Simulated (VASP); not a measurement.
# Sr2Ta (P6/mmm) in VASP: further runs

The runs below take Sr2Ta through relaxation of cell and atoms, single point, with PBE.

Program: VASP 6.6.1. These are calculated values, not measurements. Logs are shortened: lines on timing, memory, paths and dates and some standing lists are left out, and cuts for length are marked.

## (1) The cell of the first run

It takes space group P6/mmm (No. 191, hexagonal). Conventional cell: a = 5.839 Å, b = 5.839 Å, c = 3.155 Å, α = 90.00°, β = 90.00°, γ = 120.00°. Within 4.2 Å of Sr (site symmetry -6m2) lie 5 Sr at 3.16 to 3.37 Å and 6 Ta at 3.72 Å. Ta (site symmetry 6/mmm) has 2 Ta at 3.16 Å and 12 Sr at 3.72 Å within 4.2 Å.

## (2) Relaxation of cell and atoms, PBE

Input file INCAR:

```
SYSTEM = Sr2Ta
PREC = Accurate
ENCUT = 500
EDIFF = 1E-7
ISMEAR = 0
SIGMA = 0.1
LREAL = .False.
LASPH = .True.
NELM = 120
ALGO = Normal
ISIF = 3
LWAVE = .False.
LCHARG = .False.
GGA = PE
IBRION = 2
NSW = 90
EDIFFG = -0.04
GGA_COMPAT = .False.
NELMIN = 4
```

Input file KPOINTS:

```
Automatic mesh
0
Gamma
  3 3 6
  0 0 0
```

Input file POSCAR:

```
Sr2Ta
1.0
    5.8390607018      0.0000000000      0.0000000000
   -2.9195303509      5.0567749020      0.0000000000
    0.0000000000      0.0000000000      3.1550063646
Sr Ta
2 1
Direct
    0.3333333333      0.6666666667      0.5000000000
    0.6666666667      0.3333333333      0.5000000000
    0.0000000000      0.0000000000      0.0000000000
```

Potentials or basis: VASP PAW PBE potentials, release 64 (Sr_sv, Ta_pv).

Launch:

```bash
> cat potpaw_PBE.64/Sr_sv/POTCAR potpaw_PBE.64/Ta_pv/POTCAR > POTCAR
> mpirun -np 1 vasp_std > vasp.out
```

OUTCAR:

```text
SYSTEM = Sr2Ta
   PREC = Accurate
   ENCUT = 500
   EDIFF = 1E-7
   ISMEAR = 0
   LREAL = .False.
   LASPH = .True.
   NELM = 120
   ISIF = 3
   GGA = PE
   IBRION = 2
   NSW = 90
   EDIFFG = -0.04
   NELMIN = 4

 ion  position               nearest neighbor table
   1  0.333  0.667  0.500-   2 3.37   2 3.37   2 3.37   3 3.72   3 3.72   3 3.72   3 3.72   3 3.72
                             3 3.72   2 4.62   2 4.62   2 4.62   2 4.62   2 4.62   2 4.62
   2  0.667  0.333  0.500-   1 3.37   1 3.37   1 3.37   3 3.72   3 3.72   3 3.72   3 3.72   3 3.72
                             3 3.72   1 4.62   1 4.62   1 4.62   1 4.62   1 4.62   1 4.62
   3  0.000  0.000  0.000-   1 3.72   2 3.72   1 3.72   2 3.72   2 3.72   2 3.72   1 3.72   1 3.72
                             2 3.72   2 3.72   1 3.72   1 3.72

  LATTYP: Found a hexagonal cell.
 ALAT       =     5.8390607018
 C/A-ratio  =     0.5403277215

  Lattice vectors:

 A1 = (   5.8390607018,   0.0000000000,   0.0000000000)
 A2 = (  -2.9195303509,   5.0567749020,   0.0000000000)
 A3 = (   0.0000000000,   0.0000000000,   3.1550063646)

Analysis of symmetry for initial positions (statically):
=====================================================================
 Subroutine PRICEL returns:
 Original cell was already a primitive cell.

 Routine SETGRP: Setting up the symmetry group for a
 hexagonal supercell.

 Subroutine GETGRP returns: Found 24 space group operations
 (whereof 24 operations were pure point group operations)
 out of a pool of 24 trial point group operations.

The static configuration has the point symmetry D_6h.

Analysis of symmetry for dynamics (positions and initial velocities):
=====================================================================
 Subroutine PRICEL returns:
 Original cell was already a primitive cell.

 Routine SETGRP: Setting up the symmetry group for a
 hexagonal supercell.

 Subroutine GETGRP returns: Found 24 space group operations
 (whereof 24 operations were pure point group operations)
 out of a pool of 24 trial point group operations.

The dynamic configuration has the point symmetry D_6h.

 Subroutine INISYM returns: Found 24 space group operations
 (whereof 24 operations are pure point group operations),
 and found     1 'primitive' translations

----------------------------------------------------------------------------------------

                                     Primitive cell

  volume of cell :      93.1573

  direct lattice vectors                    reciprocal lattice vectors
     5.839060702  0.000000000  0.000000000     0.171260422  0.098877251  0.000000000
    -2.919530351  5.056774902  0.000000000     0.000000000  0.197754502  0.000000000
     0.000000000  0.000000000  3.155006365     0.000000000  0.000000000  0.316956571

  length of vectors
     5.839060702  5.839060702  3.155006365     0.197754502  0.197754502  0.316956571

  position of ions in fractional coordinates (direct lattice)
     0.333333333  0.666666667  0.500000000
     0.666666667  0.333333333  0.500000000
     0.000000000  0.000000000  0.000000000

  ion indices of the primitive-cell ions
   primitive index   ion index
                 1           1
                 2           2
                 3           3

----------------------------------------------------------------------------------------

 KPOINTS: Automatic mesh

Automatic generation of k-mesh.
 Grid dimensions read from file:
 generate k-points for:    3    3    6

 Generating k-lattice:

  Cartesian coordinates                     Fractional coordinates (reciprocal lattice)
     0.057086807  0.032959084  0.000000000     0.333333333  0.000000000  0.000000000
     0.000000000  0.065918167  0.000000000     0.000000000  0.333333333  0.000000000
     0.000000000  0.000000000  0.052826095     0.000000000  0.000000000  0.166666667

  Length of vectors
     0.065918167  0.065918167  0.052826095

  Shift w.r.t. Gamma in fractional coordinates (k-lattice)
     0.000000000  0.000000000  0.000000000

 Subroutine IBZKPT returns following result:
 ===========================================

 Found     12 irreducible k-points:

 Following reciprocal coordinates:
            Coordinates               Weight
  0.000000  0.000000  0.000000      1.000000
  0.333333  0.000000  0.000000      6.000000
  0.333333  0.333333  0.000000      2.000000
  0.000000  0.000000  0.166667      2.000000
  0.333333  0.000000  0.166667     12.000000
  0.333333  0.333333  0.166667      4.000000
  0.000000  0.000000  0.333333      2.000000
  0.333333  0.000000  0.333333     12.000000
  0.333333  0.333333  0.333333      4.000000
  0.000000  0.000000  0.500000      1.000000
  0.333333  0.000000  0.500000      6.000000
  0.333333  0.333333  0.500000      2.000000
   k-points           NKPTS =     12   k-points in BZ     NKDIM =     12   number of bands    NBANDS=     19
   number of dos      NEDOS =    301   number of ions     NIONS =      3
   total plane-waves  NPLWV =  55296
   dimension x,y,z NGX =    48 NGY =   48 NGZ =   24
   dimension x,y,z NGXF=    96 NGYF=   96 NGZF=   48
   ions per type =               2   1
   NGX,Y,Z   is equivalent  to a cutoff of  13.67, 13.67, 12.65 a.u.
   NGXF,Y,Z  is equivalent  to a cutoff of  27.33, 27.33, 25.29 a.u.
 SYSTEM =  Sr2Ta
   PREC   = accura    normal or accurate (medium, high low for compatibility)
   ISTART =      0    job   : 0-new  1-cont  2-samecut
   ICHARG =      2    charge: 1-file 2-atom 10-const
   ISPIN  =      1    spin polarized calculation?
   LNONCOLLINEAR =      F non collinear calculations
   LSORBIT =      F    spin-orbit coupling
   LASPH  =      T    aspherical Exc in radial PAW
   ENCUT  =  500.0 eV  36.75 Ry    6.06 a.u.  10.65 10.65  5.75*2*pi/ulx,y,z
   NELM   =    120;   NELMIN=  4; NELMDL= -5     # of ELM steps
   EDIFF  = 0.1E-06   stopping-criterion for ELM
   LREAL  =      F    real-space projection
   EDIFFG = -.4E-01   stopping-criterion for IOM
   NSW    =     90    number of steps for IOM
   IBRION =      2    ionic relax: 0-MD 1-quasi-New 2-CG
   NFREE  =      1    steps in history (QN), initial steepest desc. (CG)
   ISIF   =      3    stress and relaxation
   ISYM   =      2    0-nonsym 1-usesym 2-fastsym
   POTIM  = 0.5000    time-step for ionic-motion
   TEBEG  =    0.0;   TEEND  =   0.0 temperature during run
   PSTRESS=    0.0 pullay stress
   NELECT =      31.0000    total number of electrons
   NUPDOWN=      -1.0000    fix difference up-down
   EMIN   =  10.00;   EMAX   =-10.00  energy-range for DOS
   EFERMI =   0.00;   METHOD = LEGACY
   ISMEAR =     0;   SIGMA  =   0.10  broadening in eV -4-tet -1-fermi 0-gaus
   EFERMI_NEDOS =   21; number of points for ismear=-14 and -15
   IALGO  =     38    algorithm
   IMIX   =      4    mixing-type and parameters
     AMIX     =   0.40;   BMIX     =  1.00
     AMIX_MAG =   1.60;   BMIX_MAG =  1.00
  volume/ion in A,a.u.               =      31.05       209.55
  Fermi-wavevector in a.u.,A,eV,Ry     =   1.134462  2.143821 17.510739  1.287003
  Thomas-Fermi vector in A             =   2.271166
   LORBIT       =      0    0 simple, 1 ext, 2 COOP (PROOUT), +10 PAW based schemes
   GGA     = PE    functional components
   LHFCALC =     F    Hartree Fock is set to
   AEXX    =    0.0000 exact exchange contribution
   IVDW    =     0    specifies the selected vdW correction
   LEPSILON=     F    determine dielectric tensor
   LRPA    =     F    only Hartree local field effects (RPA)
 conjugate gradient relaxation of ions
 non-spin polarized calculation
 Gauss-broadening in eV      SIGMA  =   0.10
  energy-cutoff  :      500.00
  volume of cell :       93.16
 maximum number of plane-waves:      2424
 NGX is ok and might be reduce to    42

--------------------------------------- Ionic step        1  -------------------------------------------

 number of electron      31.0000000 magnetization

 Free energy of the ion-electron system (eV)
  ---------------------------------------------------
  ext. energy  EPLUGINS =         0.00000000
  ---------------------------------------------------
  free energy    TOTEN  =       -11.80663271 eV

  energy without entropy =      -11.77482844  energy(sigma->0) =      -11.79073058

------------------------ aborting loop because EDIFF is reached ----------------------------------------

  FORCE on cell =-STRESS in cart. coord.  units (eV):
  Direction    XX          YY          ZZ          XY          YZ          ZX
  --------------------------------------------------------------------------------------
  -------------------------------------------------------------------------------------
  Total       -0.2709218     -0.2709218     -0.3673232      0.0000000      0.0000000      0.0000000
  in kB       -4.6594830     -4.6594830     -6.3174543      0.0000000      0.0000000      0.0000000
  external PRESSURE =      -5.2121401 kB  Pullay stress =       0.0000000 kB

 VOLUME and BASIS-vectors are now :
 -----------------------------------------------------------------------------
  energy-cutoff  :      500.00
  volume of cell :       93.16
      direct lattice vectors                 reciprocal lattice vectors
     5.839060702  0.000000000  0.000000000     0.171260422  0.098877251  0.000000000
    -2.919530351  5.056774902  0.000000000     0.000000000  0.197754502  0.000000000
     0.000000000  0.000000000  3.155006365     0.000000000  0.000000000  0.316956571

 POSITION                                       TOTAL-FORCE (eV/Angst)
 -----------------------------------------------------------------------------------
     -0.00000      3.37118      1.57750        -0.000000      0.000000     -0.000000
      2.91953      1.68559      1.57750         0.000000      0.000000      0.000000
      0.00000      0.00000      0.00000         0.000000      0.000000      0.000000
 -----------------------------------------------------------------------------------
    total drift:                               -0.000000      0.000000     -0.000000

  FREE ENERGIE OF THE ION-ELECTRON SYSTEM (eV)
  ---------------------------------------------------
  free  energy   TOTEN  =       -11.8066327145 eV

  energy  without entropy=      -11.7748284416  energy(sigma->0) =      -11.79073058

--------------------------------------- Ionic step        2  -------------------------------------------

 number of electron      31.0000000 magnetization

 Free energy of the ion-electron system (eV)
  ---------------------------------------------------
  ext. energy  EPLUGINS =         0.00000000
  ---------------------------------------------------
  free energy    TOTEN  =       -11.80885130 eV

  energy without entropy =      -11.77702283  energy(sigma->0) =      -11.79293706

 E-fermi :   3.1631     XC(G=0):  -9.5890

 val. band max:        3.1166006161   @ k =   0.3333   0.0000   0.0000
 cond. band min:       3.1669309012   @ k =   0.3333   0.0000   0.1667
 fundamental gap:      0.0503302850
 Fermi energy:         3.1630522458

 k-point     1 :       0.0000    0.0000    0.0000
  band No.  band energies     occupation
      1     -32.3660      2.00000
      2     -32.2258      2.00000
      3     -31.3324      2.00000
      4     -31.3324      2.00000
      5     -30.9702      2.00000
      6     -14.6652      2.00000
[... 11 lines left out ...]
     18       4.5530      0.00000
     19       4.6778      0.00000

 k-point     2 :       0.3333    0.0000    0.0000
  band No.  band energies     occupation
      1     -32.3383      2.00000
      2     -32.2559      2.00000
      3     -31.3325      2.00000
      4     -31.3303      2.00000
      5     -30.9702      2.00000
      6     -14.7081      2.00000
[... 212 lines left out ...]
 k-point    12 :       0.3333    0.3333    0.5000
  band No.  band energies     occupation
      1     -32.1097      2.00000
      2     -32.1097      2.00000
      3     -31.3012      2.00000
      4     -31.3012      2.00000
      5     -31.2817      2.00000
      6     -15.1837      2.00000
[... 11 lines left out ...]
     18       4.1010      0.00000
     19       4.1010      0.00000

------------------------ aborting loop because EDIFF is reached ----------------------------------------

  FORCE on cell =-STRESS in cart. coord.  units (eV):
  Direction    XX          YY          ZZ          XY          YZ          ZX
  --------------------------------------------------------------------------------------
  -------------------------------------------------------------------------------------
  Total        0.0191378      0.0191378     -0.0046663      0.0000000     -0.0000000      0.0000000
  in kB        0.3340040      0.3340040     -0.0814382      0.0000000     -0.0000000      0.0000000
  external PRESSURE =       0.1955233 kB  Pullay stress =       0.0000000 kB

 VOLUME and BASIS-vectors are now :
 -----------------------------------------------------------------------------
  energy-cutoff  :      500.00
  volume of cell :       91.80
      direct lattice vectors                 reciprocal lattice vectors
     5.813621884  0.000000000  0.000000000     0.172009811  0.099309911 -0.000000000
    -2.906810942  5.034744239 -0.000000000     0.000000000  0.198619821 -0.000000000
     0.000000000  0.000000000  3.136370113     0.000000000  0.000000000  0.318839921

 POSITION                                       TOTAL-FORCE (eV/Angst)
 -----------------------------------------------------------------------------------
     -0.00000      3.35650      1.56819         0.000000      0.000000      0.000000
      2.90681      1.67825      1.56819        -0.000000     -0.000000      0.000000
      0.00000      0.00000      0.00000         0.000000      0.000000     -0.000000
 -----------------------------------------------------------------------------------
    total drift:                               -0.000000      0.000000     -0.000000

  FREE ENERGIE OF THE ION-ELECTRON SYSTEM (eV)
  ---------------------------------------------------
  free  energy   TOTEN  =       -11.8088512971 eV

  energy  without entropy=      -11.7770228301  energy(sigma->0) =      -11.79293706

 reached required accuracy - stopping structural energy minimisation
```

Wall time 47 s (1 thread of Intel Xeon 8481C, shared host); peak memory 0.24 GiB.

What came out:

```yaml
Free_energy: -11.8089 eV
Relaxed_volume: 30.60 Å³/atom
Relaxed_cell: a = 5.814 Å, b = 5.814 Å, c = 3.136 Å, α = 90.00°, β = 90.00°, γ = 120.00°
Space_group_after_relaxing_to_0.1_Å: P6/mmm (No. 191)
Energy_gained_by_relaxing: 0.7 meV/atom
Ionic_steps: 2
Pressure_after_relaxing: 0.0 GPa
Band_gap_on_the_k_mesh: zero (an odd number of electrons rules out a gap without spin polarisation)
```

Step by step:
| step | energy change (eV) | largest force (eV/Å) | pressure (GPa) | volume (Å³) |
| --- | --- | --- | --- | --- |
| 1 | 0.0000 | 0.0000 | -0.52 | 93.16 |
| 2 | -0.0022 | 0.0000 | 0.02 | 91.80 |

Final structure:
```
Sr Ta
1.0
     5.81362    0.00000    0.00000
    -2.90681    5.03474    0.00000
     0.00000    0.00000    3.13637
Sr Ta
2 1
Direct
  0.33333 0.66667 0.50000
  0.66667 0.33333 0.50000
  0.00000 0.00000 0.00000
```

Levels at points of the mesh, in eV from the Fermi level:
| k point | band 11 | band 12 | band 13 | band 14 | band 15 | band 16 | band 17 | band 18 | band 19 |
| --- | --- | --- | --- | --- | --- | --- | --- | --- | --- |
| (0.00, 0.00, 0.00) | -16.79 | -4.88 | -1.38 | -0.05 | -0.05 | 0.17 | 0.17 | 1.39 | 1.51 |
| (0.00, 0.00, 0.50) | -17.02 | -0.95 | -0.95 | -0.95 | -0.93 | -0.93 | -0.52 | 1.87 | 1.87 |

Caveat: the k points lie up to 0.42 Å⁻¹ apart in the final cell, too coarse for converged energies and pressures of a metal; spin-orbit coupling is left out, which moves the levels of the heavy elements.

[end of part 1 of 2]

The gap in the log of VASP goes by the Fermi energy; the results here count the filled bands.